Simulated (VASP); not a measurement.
A run of VASP 6.6.1:

The input INCAR:

```
ALGO = Normal
EDIFF = 1E-7
ENCUT = 520
GGA = PE
ISIF = 2
ISMEAR = 0
LASPH = T
LCHARG = T
LELF = T
LREAL = F
LVHAR = T
LWAVE = F
NBANDS = 9
NELM = 100
PREC = Accurate
SIGMA = 0.05
```

File KPOINTS:

```
k-points
0
Gamma
  7 7 7
```

The input POSCAR:

```
Te
1.0
    2.3059043427      1.3313144930      1.6909537039
   -2.3059043427      1.3313144930      1.6909537039
    0.0000000000     -2.6626289860      1.6909537039
Te
1
Direct
    0.5000000000      0.5000000000      0.5000000000
```

Potentials or basis: VASP PAW PBE potentials, release 64 (Te).

Run with:

```bash
$ cat potpaw_PBE.64/Te/POTCAR > POTCAR
$ mpirun -np 1 vasp_std > vasp.out
```

Hardware: 1 thread of AMD EPYC 9R45 96-Core Processor (Zen 5), with other jobs on the host.

Q: Estimate the wall time of this run.

A: Run time: 3.4 s on 1 thread of AMD EPYC 9R45 96-Core Processor (Zen 5) (shared host), peak memory 0.11 GiB. Counts: scf iterations 10, k points 44.
